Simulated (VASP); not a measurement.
# Si in VASP: a series of runs, part 2 of 2

VASP 6.6.1. Earlier steps stand in the parts before.

## (4) Electric field gradients, PBE

Input file INCAR:

```
PREC = Accurate ; ENCUT = 520
EDIFF = 1E-8 ; ISMEAR = -1
SIGMA = 0.05 ; LREAL = F
LASPH = T ; NELM = 100
ALGO = Normal ; ISIF = 2
LWAVE = F ; LCHARG = F
GGA = PE ; LEFG = T
NBANDS = 11
```

Input file KPOINTS:

```
Automatic mesh
0
Gamma
  18 18 18
```

Input file POSCAR:

```
Si
1.0
    0.0000000000      2.7349159646      2.7349159646
    2.7349159646      0.0000000000      2.7349159646
    2.7349159646      2.7349159646      0.0000000000
Si
2
Direct
    0.0000000000      0.0000000000      0.0000000000
    0.2500000000      0.2500000000      0.2500000000
```

Potentials or basis: VASP PAW PBE potentials, release 64 (Si).

Launch:

```console
$ cat potpaw_PBE.64/Si/POTCAR > POTCAR
$ mpirun -np 1 vasp_std > vasp.out
```

OUTCAR:

```text
PREC = Accurate
   ENCUT = 520
   EDIFF = 1E-8
   ISMEAR = -1
   LREAL = F
   LASPH = T
   NELM = 100
   ISIF = 2
   GGA = PE

 ion  position               nearest neighbor table
   1  0.000  0.000  0.000-   2 2.37   2 2.37   2 2.37   2 2.37
   2  0.250  0.250  0.250-   1 2.37   1 2.37   1 2.37   1 2.37

  LATTYP: Found a face centered cubic cell.
 ALAT       =     5.4698319292

  Lattice vectors:

 A1 = (   0.0000000000,   2.7349159646,   2.7349159646)
 A2 = (   2.7349159646,   0.0000000000,   2.7349159646)
 A3 = (   2.7349159646,   2.7349159646,   0.0000000000)

Analysis of symmetry for initial positions (statically):
=====================================================================
 Subroutine PRICEL returns:
 Original cell was already a primitive cell.

 Routine SETGRP: Setting up the symmetry group for a
 face centered cubic supercell.

 Subroutine GETGRP returns: Found 48 space group operations
 (whereof 24 operations were pure point group operations)
 out of a pool of 48 trial point group operations.

The static configuration has the point symmetry T_d .
 The point group associated with its full space group is O_h .

Analysis of symmetry for dynamics (positions and initial velocities):
=====================================================================
 Subroutine PRICEL returns:
 Original cell was already a primitive cell.

 Routine SETGRP: Setting up the symmetry group for a
 face centered cubic supercell.

 Subroutine GETGRP returns: Found 48 space group operations
 (whereof 24 operations were pure point group operations)
 out of a pool of 48 trial point group operations.

The dynamic configuration has the point symmetry T_d .
 The point group associated with its full space group is O_h .

 Subroutine INISYM returns: Found 48 space group operations
 (whereof 24 operations are pure point group operations),
 and found     1 'primitive' translations

----------------------------------------------------------------------------------------

                                     Primitive cell

  volume of cell :      40.9131

  direct lattice vectors                    reciprocal lattice vectors
     0.000000000  2.734915965  2.734915965    -0.182820974  0.182820974  0.182820974
     2.734915965  0.000000000  2.734915965     0.182820974 -0.182820974  0.182820974
     2.734915965  2.734915965  0.000000000     0.182820974  0.182820974 -0.182820974

  length of vectors
     3.867755249  3.867755249  3.867755249     0.316655215  0.316655215  0.316655215

  position of ions in fractional coordinates (direct lattice)
     0.000000000  0.000000000  0.000000000
     0.250000000  0.250000000  0.250000000

  ion indices of the primitive-cell ions
   primitive index   ion index
                 1           1
                 2           2

----------------------------------------------------------------------------------------
[... 79 lines left out ...]
   TEBEG  =    0.0;   TEEND  =   0.0 temperature during run
   PSTRESS=    0.0 pullay stress
   NELECT =       8.0000    total number of electrons
   NUPDOWN=      -1.0000    fix difference up-down
   EMIN   =  10.00;   EMAX   =-10.00  energy-range for DOS
   EFERMI =   0.00;   METHOD = LEGACY
   ISMEAR =    -1;   SIGMA  =   0.05  broadening in eV -4-tet -1-fermi 0-gaus
   EFERMI_NEDOS =   21; number of points for ismear=-14 and -15
   IALGO  =     38    algorithm
   IMIX   =      4    mixing-type and parameters
     AMIX     =   0.40;   BMIX     =  1.00
     AMIX_MAG =   1.60;   BMIX_MAG =  1.00
  volume/ion in A,a.u.               =      20.46       138.05
  Fermi-wavevector in a.u.,A,eV,Ry     =   0.950205  1.795628 12.284569  0.902890
  Thomas-Fermi vector in A             =   2.078560
   LORBIT       =      0    0 simple, 1 ext, 2 COOP (PROOUT), +10 PAW based schemes
   GGA     = PE    functional components
   LHFCALC =     F    Hartree Fock is set to
   AEXX    =    0.0000 exact exchange contribution
   IVDW    =     0    specifies the selected vdW correction
   LEPSILON=     F    determine dielectric tensor
   LRPA    =     F    only Hartree local field effects (RPA)
 non-spin polarized calculation
  energy-cutoff  :      520.00
  volume of cell :       40.91
 maximum number of plane-waves:      1118
 NGX is ok and might be reduce to    30
   NGX = 15   NGY = 15   NGZ = 15

 number of electron       8.0000001 magnetization

 Free energy of the ion-electron system (eV)
  ---------------------------------------------------
  ext. energy  EPLUGINS =         0.00000000
  ---------------------------------------------------
  free energy    TOTEN  =       -10.84993066 eV

  energy without entropy =      -10.84992229  energy(sigma->0) =      -10.84992648

 E-fermi :   5.9163     XC(G=0):  -9.3250

 val. band max:        5.6097660106   @ k =   0.0000   0.0000   0.0000
 cond. band min:       6.2344252670   @ k =   0.4444   0.4444   0.0000
 fundamental gap:      0.6246592563
 Fermi energy:         5.9162743585

 k-point     1 :       0.0000    0.0000    0.0000
  band No.  band energies     occupation
      1      -6.2007      2.00000
      2       5.6098      1.99566
      3       5.6098      1.99566
      4       5.6098      1.99566
      5       8.1666      0.00000
      6       8.1666      0.00000
      7       8.1666      0.00000
      8       8.7368      0.00000
      9      13.3188      0.00000
     10      13.3188      0.00000
     11      13.4854      0.00000
[... 309 lines left out ...]
 k-point    24 :      -0.2222    0.0556    0.0000
  band No.  band energies     occupation
      1      -5.4368      2.00000
      2       1.8887      2.00000
      3       4.4191      2.00000
      4       5.0562      2.00000
      5       7.8568      0.00000
      6       8.9431      0.00000
      7       9.2583      0.00000
      8      11.8657      0.00000
      9      12.2894      0.00000
     10      13.5598      0.00000
     11      14.8067      0.00000

 [... further k-points ...]
[... 5 lines left out ...]
  --------------------------------------------------------------------------------------
  -------------------------------------------------------------------------------------
  Total       -0.0153387     -0.0153387     -0.0153387      0.0000000      0.0000000      0.0000000
  in kB       -0.6006698     -0.6006698     -0.6006698      0.0000000      0.0000000      0.0000000
  external PRESSURE =      -0.6006698 kB  Pullay stress =       0.0000000 kB

 VOLUME and BASIS-vectors are now :
 -----------------------------------------------------------------------------
  energy-cutoff  :      520.00
  volume of cell :       40.91
      direct lattice vectors                 reciprocal lattice vectors
     0.000000000  2.734915965  2.734915965    -0.182820974  0.182820974  0.182820974
     2.734915965  0.000000000  2.734915965     0.182820974 -0.182820974  0.182820974
     2.734915965  2.734915965  0.000000000     0.182820974  0.182820974 -0.182820974

 POSITION                                       TOTAL-FORCE (eV/Angst)
 -----------------------------------------------------------------------------------
      0.00000      0.00000      0.00000        -0.000000     -0.000000     -0.000000
      1.36746      1.36746      1.36746         0.000000      0.000000      0.000000
 -----------------------------------------------------------------------------------
    total drift:                               -0.000000     -0.000000     -0.000000

  FREE ENERGIE OF THE ION-ELECTRON SYSTEM (eV)
  ---------------------------------------------------
  free  energy   TOTEN  =       -10.8499306645 eV

  energy  without entropy=      -10.8499222877  energy(sigma->0) =      -10.84992648

 Electric field gradients (V/A^2)
---------------------------------------------------------------------
 ion       V_xx      V_yy      V_zz      V_xy      V_xz      V_yz
---------------------------------------------------------------------
   1       0.000    -0.000    -0.000     0.000     0.000     0.000
   2       0.000    -0.000    -0.000     0.000     0.000     0.000
---------------------------------------------------------------------

 Electric field gradients after diagonalization (V/A^2)
 (convention: |V_zz| > |V_xx| > |V_yy|)
----------------------------------------------------------------------
 ion       V_xx      V_yy      V_zz     asymmetry (V_yy - V_xx)/ V_zz
----------------------------------------------------------------------
   1      -0.000    -0.000     0.000       0.000
   2      -0.000    -0.000     0.000       0.000
----------------------------------------------------------------------

           NMR quadrupolar parameters

 Cq : quadrupolar parameter    Cq=e*Q*V_zz/h
 eta: asymmetry parameters     (V_yy - V_xx)/ V_zz
 Q  : nuclear electric quadrupole moment in mb (millibarn)
----------------------------------------------------------------------
 ion       Cq(MHz)       eta       Q (mb)
----------------------------------------------------------------------
   1       0.000       0.000       1.000
   2       0.000       0.000       1.000
----------------------------------------------------------------------
```

OSZICAR:

```text
N       E                     dE             d eps       ncg     rms          rms(c)
DAV:   1     0.578036536331E+01    0.57804E+01   -0.31400E+03  4290   0.560E+02
DAV:   2    -0.105171580254E+02   -0.16298E+02   -0.15526E+02  5725   0.841E+01
DAV:   3    -0.110138060949E+02   -0.49665E+00   -0.49546E+00  5485   0.121E+01
DAV:   4    -0.110175813960E+02   -0.37753E-02   -0.37749E-02  5156   0.135E+00
DAV:   5    -0.110176201525E+02   -0.38757E-04   -0.38756E-04  5469   0.126E-01    0.474E+00
DAV:   6    -0.109020179397E+02    0.11560E+00   -0.64875E-02  4893   0.105E+00    0.289E+00
DAV:   7    -0.108484208982E+02    0.53597E-01   -0.12723E-01  4947   0.158E+00    0.166E-01
DAV:   8    -0.108496922489E+02   -0.12714E-02   -0.57500E-03  4915   0.406E-01    0.791E-02
DAV:   9    -0.108499054897E+02   -0.21324E-03   -0.20712E-04  5309   0.871E-02    0.580E-02
DAV:  10    -0.108499297887E+02   -0.24299E-04   -0.20908E-05  5057   0.264E-02    0.503E-03
DAV:  11    -0.108499304768E+02   -0.68807E-06   -0.20424E-06  5322   0.741E-03    0.307E-03
DAV:  12    -0.108499306153E+02   -0.13851E-06   -0.43805E-07  4855   0.412E-03    0.177E-03
DAV:  13    -0.108499306571E+02   -0.41755E-07   -0.43973E-09  5136   0.436E-04    0.219E-04
DAV:  14    -0.108499306645E+02   -0.74675E-08   -0.54336E-10  2892   0.156E-04
   1 F= -.10849931E+02 E0= -.10849926E+02  d E =-.837681E-05
```

Wall time 42 s (1 thread of Intel Xeon 6975P-C (Granite Rapids), shared host); peak memory 0.2 GiB.

Results:

| Item | Value |
| --- | --- |
| Free energy | -10.8499 eV |
| Pressure | -0.1 GPa |
| Band gap on the k mesh | 0.62 eV, indirect (least direct gap 2.56 eV) |

Caveat: without QUAD_EFG the Cq values of the log hold for a quadrupole moment of 1 mb, not for the nuclei. A k mesh can miss the band edges.

## (5) The runs side by side

| cell | k mesh | gap on the mesh (eV) | pressure (GPa) |
| --- | --- | --- | --- |
| a = 3.868 Å, angles 60.0°, 2 atoms | 10 × 10 × 10 | 0.62 | -0.1 |
| a = 3.898, b = 3.898, c = 3.811 Å, angles 60.7, 60.7, 58.5°, 2 atoms | 13 × 13 × 13 | 0.40 | -0.1 |
| a = 3.868 Å, angles 60.0°, 2 atoms | 18 × 18 × 18 | 0.62 | -0.1 |

Alike in all rows: task electric field gradients; level PBE; potentials or basis VASP PAW PBE potentials, release 64 (Si); no spin polarisation; cutoff (eV) 520; smearing fermi-dirac 0.05 eV.

Absolute energies hang on the potentials; compare differences alone.
